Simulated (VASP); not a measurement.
# CsVBr3 (P6_3/mmc) in VASP: a series of runs

Runs on CsVBr3. Level: LDA+U. Tasks: single point.

Everything below comes from runs of VASP 6.6.1. Logs are shortened: lines on timing, memory, paths and dates and some standing lists are left out, and cuts for length are marked.

## (1) The cell of the first run

Symmetry: P6_3/mmc, No. 194, hexagonal system. Conventional cell: a = 7.570 Å, b = 7.570 Å, c = 6.320 Å, α = 90.00°, β = 90.00°, γ = 120.00°. Within 5.0 Å of Cs (site symmetry -6m2) lie 12 Br at 3.79 to 3.89 Å and 6 V at 4.65 Å. V (site symmetry -3m) has 6 Br at 2.63 Å and 2 V at 3.16 Å within 3.5 Å. Within 4.0 Å of Br (site symmetry mm2) lie 2 V at 2.63 Å and 8 Br at 3.63 to 3.94 Å and 4 Cs at 3.79 to 3.89 Å.

## (2) Single point, LDA+U, collinear spin, antiferromagnetic start

Contents of INCAR:

```
PREC = Accurate
ENCUT = 520
EDIFF = 1E-6
ISMEAR = 0
SIGMA = 0.05
LREAL = False
LASPH = True
NELM = 150
ALGO = Normal
ISIF = 2
LWAVE = False
LCHARG = False
ISPIN = 2
MAGMOM = 0 0 2.76 -2.76 0 0 0 0 0 0
LORBIT = 11
LMAXMIX = 4
LDAU = True
LDAUTYPE = 2
LDAUL = -1 2 -1
LDAUU = 0 4 0
LDAUJ = 0 0 0
LDAUPRINT = 1
NBANDS = 58
```

Contents of KPOINTS:

```
regular mesh
0
Gamma
  3 3 3
```

Contents of POSCAR:

```
CsVBr3
1.0
    7.5699989100      0.0000000000      0.0000000000
   -3.7849994500      6.5558113600      0.0000000000
    0.0000000000      0.0000000000      6.3199999200
Cs V Br
2 2 6
Direct
    0.3333333333      0.6666666667      0.7500000000
    0.6666666667      0.3333333333      0.2500000000
    0.0000000000      0.0000000000      0.0000000000
    0.0000000000      0.0000000000      0.5000000000
    0.1600000000      0.3200000000      0.2500000000
    0.8400000000      0.1600000000      0.7500000000
    0.6800000000      0.8400000000      0.2500000000
    0.8400000000      0.6800000000      0.7500000000
    0.1600000000      0.8400000000      0.2500000000
    0.3200000000      0.1600000000      0.7500000000
```

Potentials or basis: VASP PAW LDA potentials, release 64 (Cs_sv, V_sv, Br).

On the command line:

```
> cat potpaw_LDA.64/Cs_sv/POTCAR potpaw_LDA.64/V_sv/POTCAR potpaw_LDA.64/Br/POTCAR > POTCAR
> mpirun -np 1 vasp_std > vasp.out
```

OUTCAR:

```text
PREC = Accurate
   ENCUT = 520
   EDIFF = 1E-6
   ISMEAR = 0
   LREAL = False
   LASPH = True
   NELM = 150
   ISIF = 2
   ISPIN = 2
   LORBIT = 11

 ion  position               nearest neighbor table
   1  0.333  0.667  0.750-
   2  0.667  0.333  0.250-
   3  0.000  0.000  0.000-   6 2.63   9 2.63   8 2.63   5 2.63   7 2.63  10 2.63
   4  0.000  0.000  0.500-   6 2.63   9 2.63   8 2.63   5 2.63   7 2.63  10 2.63
   5  0.160  0.320  0.250-   3 2.63   4 2.63
   6  0.840  0.160  0.750-   3 2.63   4 2.63
   7  0.680  0.840  0.250-   3 2.63   4 2.63
   8  0.840  0.680  0.750-   3 2.63   4 2.63
   9  0.160  0.840  0.250-   3 2.63   4 2.63
  10  0.320  0.160  0.750-   3 2.63   4 2.63

  LATTYP: Found a hexagonal cell.
 ALAT       =     7.5699989100
 C/A-ratio  =     0.8348746143

  Lattice vectors:

 A1 = (   7.5699989100,   0.0000000000,   0.0000000000)
 A2 = (  -3.7849994500,   6.5558113600,   0.0000000000)
 A3 = (   0.0000000000,   0.0000000000,   6.3199999200)

Analysis of symmetry for initial positions (statically):
=====================================================================
 Subroutine PRICEL returns:
 Original cell was already a primitive cell.

 Routine SETGRP: Setting up the symmetry group for a
 hexagonal supercell.

 Subroutine GETGRP returns: Found 24 space group operations
 (whereof 12 operations were pure point group operations)
 out of a pool of 24 trial point group operations.

The static configuration has the point symmetry D_3d.
 The point group associated with its full space group is D_6h.

Analysis of symmetry for dynamics (positions and initial velocities):
=====================================================================
 Subroutine PRICEL returns:
 Original cell was already a primitive cell.

 Routine SETGRP: Setting up the symmetry group for a
 hexagonal supercell.

 Subroutine GETGRP returns: Found 24 space group operations
 (whereof 12 operations were pure point group operations)
 out of a pool of 24 trial point group operations.

The dynamic configuration has the point symmetry D_3d.
 The point group associated with its full space group is D_6h.

Analysis of structural, dynamic, and magnetic symmetry:
=====================================================================
 Subroutine PRICEL returns:
 Original cell was already a primitive cell.

 Routine SETGRP: Setting up the symmetry group for a
 hexagonal supercell.

 Subroutine GETGRP returns: Found 24 space group operations
 (whereof 12 operations were pure point group operations)
 out of a pool of 24 trial point group operations.

The overall configuration has the point symmetry D_3d.
 The point group associated with its full space group is D_6h.

 Subroutine INISYM returns: Found 24 space group operations
 (whereof 12 operations are pure point group operations),
 and found     1 'primitive' translations

----------------------------------------------------------------------------------------

                                     Primitive cell

  volume of cell :     313.6457

  direct lattice vectors                    reciprocal lattice vectors
     7.569998910  0.000000000  0.000000000     0.132100415  0.076268210  0.000000000
[... 156 lines left out ...]
  o =  0.8485  v = -0.0000 -0.0000 -1.0000 -0.0000 -0.0000  0.0000  0.0000  0.0000  0.0000  0.0000      0.0000  0.0000  0.0000  0.0000  0.0000  0.0000  0.0000  0.0000  0.0000  0.0000
  o =  0.8811  v =  0.4179 -0.4988 -0.0000  0.2985 -0.6982  0.0000  0.0000  0.0000  0.0000  0.0000      0.0000  0.0000  0.0000  0.0000  0.0000  0.0000  0.0000  0.0000  0.0000  0.0000
  o =  0.8811  v =  0.6982  0.2985 -0.0000  0.4988  0.4179  0.0000  0.0000  0.0000  0.0000  0.0000      0.0000  0.0000  0.0000  0.0000  0.0000  0.0000  0.0000  0.0000  0.0000  0.0000

atom =   4  type =  2  l = 2

 onsite density matrix

spin component  1

  0.0373 -0.0000 -0.0000  0.0323 -0.0000
 -0.0000  0.0639 -0.0000  0.0000  0.0323
 -0.0000 -0.0000  0.0299 -0.0000 -0.0000
  0.0323  0.0000 -0.0000  0.0639  0.0000
 -0.0000  0.0323 -0.0000  0.0000  0.0373

spin component  2

  0.6258  0.0000 -0.0000 -0.3574 -0.0000
  0.0000  0.3809  0.0000  0.0000 -0.3574
 -0.0000  0.0000  0.8485  0.0000 -0.0000
 -0.3574  0.0000  0.0000  0.3809 -0.0000
 -0.0000 -0.3574 -0.0000 -0.0000  0.6258

 occupancies and eigenvectors

  o =  0.0156  v =  0.4268  0.4774  0.0000 -0.2858 -0.7129  0.0000  0.0000  0.0000  0.0000  0.0000      0.0000  0.0000  0.0000  0.0000  0.0000  0.0000  0.0000  0.0000  0.0000  0.0000
  o =  0.0156  v =  0.7129 -0.2858  0.0000 -0.4774  0.4268  0.0000  0.0000  0.0000  0.0000  0.0000      0.0000  0.0000  0.0000  0.0000  0.0000  0.0000  0.0000  0.0000  0.0000  0.0000
  o =  0.0299  v =  0.0000 -0.0000 -1.0000 -0.0000  0.0000  0.0000  0.0000  0.0000  0.0000  0.0000      0.0000  0.0000  0.0000  0.0000  0.0000  0.0000  0.0000  0.0000  0.0000  0.0000
  o =  0.0855  v =  0.2858 -0.7129 -0.0000  0.4267 -0.4774  0.0000  0.0000  0.0000  0.0000  0.0000      0.0000  0.0000  0.0000  0.0000  0.0000  0.0000  0.0000  0.0000  0.0000  0.0000
  o =  0.0855  v = -0.4774 -0.4267  0.0000 -0.7129 -0.2858  0.0000  0.0000  0.0000  0.0000  0.0000      0.0000  0.0000  0.0000  0.0000  0.0000  0.0000  0.0000  0.0000  0.0000  0.0000
  o =  0.1256  v =  0.0000  0.0000  0.0000  0.0000  0.0000  0.2985 -0.6982  0.0000  0.4179 -0.4988      0.0000  0.0000  0.0000  0.0000  0.0000  0.0000  0.0000  0.0000  0.0000  0.0000
  o =  0.1256  v =  0.0000  0.0000  0.0000  0.0000  0.0000 -0.4988 -0.4179 -0.0000 -0.6982 -0.2985      0.0000  0.0000  0.0000  0.0000  0.0000  0.0000  0.0000  0.0000  0.0000  0.0000
  o =  0.8485  v =  0.0000  0.0000  0.0000  0.0000  0.0000 -0.0000  0.0000 -1.0000  0.0000 -0.0000      0.0000  0.0000  0.0000  0.0000  0.0000  0.0000  0.0000  0.0000  0.0000  0.0000
  o =  0.8811  v =  0.0000  0.0000  0.0000  0.0000  0.0000  0.4179  0.4988 -0.0000 -0.2985 -0.6982      0.0000  0.0000  0.0000  0.0000  0.0000  0.0000  0.0000  0.0000  0.0000  0.0000
  o =  0.8811  v =  0.0000  0.0000  0.0000  0.0000  0.0000  0.6982 -0.2985 -0.0000 -0.4988  0.4179      0.0000  0.0000  0.0000  0.0000  0.0000  0.0000  0.0000  0.0000  0.0000  0.0000

 number of electron      85.9999993 magnetization      -0.0000000

 Free energy of the ion-electron system (eV)
  ---------------------------------------------------
  ext. energy  EPLUGINS =         0.00000000
  ---------------------------------------------------
  free energy    TOTEN  =       -43.01827948 eV

  energy without entropy =      -43.01827948  energy(sigma->0) =      -43.01827948

 E-fermi :   1.7765     XC(G=0):  -8.8680

 val. band max:        1.5023761181   @ k =   0.3333   0.3333   0.3333
 cond. band min:       4.8433560019   @ k =   0.3333   0.0000   0.3333
 fundamental gap:      3.3409798837
 Fermi energy:         1.7765436692

 spin component 1

 k-point     1 :       0.0000    0.0000    0.0000
  band No.  band energies     occupation
      1     -61.4367      1.00000
      2     -59.0275      1.00000
      3     -35.7642      1.00000
      4     -35.7227      1.00000
      5     -35.7227      1.00000
      6     -33.4326      1.00000
[... 337 lines left out ...]
     54       7.4076      0.00000
     55       7.7047      0.00000
 Fermi energy:         1.7765436692

 spin component 2

 k-point     1 :       0.0000    0.0000    0.0000
  band No.  band energies     occupation
      1     -61.4367      1.00000
      2     -59.0275      1.00000
      3     -35.7642      1.00000
      4     -35.7227      1.00000
      5     -35.7227      1.00000
      6     -33.4326      1.00000
[... 337 lines left out ...]
     54       7.4076      0.00000
     55       7.7047      0.00000
 [bands above 55 left out]

------------------------ aborting loop because EDIFF is reached ----------------------------------------

  FORCE on cell =-STRESS in cart. coord.  units (eV):
  Direction    XX          YY          ZZ          XY          YZ          ZX
  --------------------------------------------------------------------------------------
  -------------------------------------------------------------------------------------
  Total       -2.2810141     -2.2810141     -2.1477769     -0.0000000     -0.0000000      0.0000000
  in kB      -11.6519663    -11.6519663    -10.9713584     -0.0000000     -0.0000000      0.0000000
  external PRESSURE =     -11.4250970 kB  Pullay stress =       0.0000000 kB

 VOLUME and BASIS-vectors are now :
 -----------------------------------------------------------------------------
  energy-cutoff  :      520.00
  volume of cell :      313.65
      direct lattice vectors                 reciprocal lattice vectors
     7.569998910  0.000000000  0.000000000     0.132100415  0.076268210  0.000000000
    -3.784999450  6.555811360  0.000000000     0.000000000  0.152536421  0.000000000
     0.000000000  0.000000000  6.319999920     0.000000000  0.000000000  0.158227850

 POSITION                                       TOTAL-FORCE (eV/Angst)
 -----------------------------------------------------------------------------------
      0.00000      4.37054      4.74000         0.000000     -0.000000     -0.000000
      3.78500      2.18527      1.58000         0.000000     -0.000000     -0.000000
      0.00000      0.00000      0.00000         0.000000     -0.000000      0.000000
      0.00000      0.00000      3.16000         0.000000     -0.000000      0.000000
      0.00000      2.09786      1.58000         0.000000      0.062270      0.000000
      5.75320      1.04893      4.74000        -0.053927      0.031135     -0.000000
      1.96820      5.50688      1.58000        -0.053927     -0.031135     -0.000000
      3.78500      4.45795      4.74000        -0.000000     -0.062270     -0.000000
     -1.96820      5.50688      1.58000         0.053927     -0.031135      0.000000
      1.81680      1.04893      4.74000         0.053927      0.031135      0.000000
 -----------------------------------------------------------------------------------
    total drift:                               -0.000000      0.000000      0.000000

  FREE ENERGIE OF THE ION-ELECTRON SYSTEM (eV)
  ---------------------------------------------------
  free  energy   TOTEN  =       -43.0182794791 eV

  energy  without entropy=      -43.0182794791  energy(sigma->0) =      -43.01827948

 total charge

# of ion       s       p       d       tot
------------------------------------------
    1        1.826   4.682   0.025   6.533
    2        1.826   4.682   0.025   6.533
    3        2.167   6.114   3.073  11.354
    4        2.167   6.114   3.073  11.354
    5        1.606   3.276   0.015   4.896
    6        1.606   3.276   0.015   4.896
    7        1.606   3.276   0.015   4.896
    8        1.606   3.276   0.015   4.896
    9        1.606   3.276   0.015   4.896
   10        1.606   3.276   0.015   4.896
--------------------------------------------------
tot         17.621  41.244   6.284  65.148

 magnetization (x)

# of ion       s       p       d       tot
------------------------------------------
    1        0.000   0.000   0.000   0.000
    2        0.000   0.000   0.000   0.000
    3        0.017   0.014   2.618   2.649
    4       -0.017  -0.014  -2.618  -2.649
    5        0.000   0.000   0.000   0.000
    6        0.000   0.000   0.000   0.000
    7        0.000   0.000   0.000   0.000
    8        0.000   0.000   0.000   0.000
    9        0.000   0.000   0.000   0.000
   10        0.000   0.000   0.000   0.000
--------------------------------------------------
tot          0.000   0.000   0.000   0.000
```

Run time: 2.6 min. Hardware: 1 thread of AMD EPYC 9R45 (Zen 5), shared host; peak memory 0.39 GiB.

Results:

| Item | Value |
| --- | --- |
| Free energy | -43.0183 eV |
| Pressure | -1.1 GPa |
| Largest force | 0.062 eV/Å |
| Band gap on the k mesh | 3.34 eV (least direct gap 3.38 eV) |
| Net moment | 0.00 μB per cell |
| Site moments | Cs +0.00; V +2.65, -2.65; Br +0.00 μB |
| Valence electrons inside the program's atomic spheres | Cs 6.53; V 11.35; Br 4.90 |

Forces in eV/Å, atoms in the order of the input:
```
Cs   0.000  0.000  0.000
Cs   0.000  0.000  0.000
V    0.000  0.000  0.000
V    0.000  0.000  0.000
Br   0.000  0.062  0.000
Br  -0.054  0.031  0.000
Br  -0.054 -0.031  0.000
Br   0.000 -0.062  0.000
Br   0.054 -0.031  0.000
Br   0.054  0.031  0.000
```

Levels at points of the mesh, in eV from the valence-band top:
Spin up:
```csv
k point,band 40,band 41,band 42,band 43,band 44,band 45,band 46,band 47
"(0.00, 0.00, 0.00)",-0.97,-0.45,-0.13,-0.13,3.40,3.44,3.44,4.18
```
Spin down:
| k point | band 41 | band 42 | band 43 | band 44 | band 45 | band 46 |
| --- | --- | --- | --- | --- | --- | --- |
| (0.00, 0.00, 0.00) | -0.45 | -0.13 | -0.13 | 3.40 | 3.44 | 3.44 |

Eigenvalues of the final occupation matrices:
```csv
site,spin,trace,eigenvalues
site 3 d,1,2.86,0.13 0.13 0.85 0.88 0.88
site 3 d,2,0.23,0.02 0.02 0.03 0.09 0.09
site 4 d,1,0.23,0.02 0.02 0.03 0.09 0.09
site 4 d,2,2.86,0.13 0.13 0.85 0.88 0.88
```

Caveat: spin-orbit coupling is left out, which moves the levels of the heavy elements; an odd mesh through Γ misses points on the zone boundary, where band edges can lie. The state reached can hang on the start; a lower one may exist.

(Continued in part 2 of 2.)
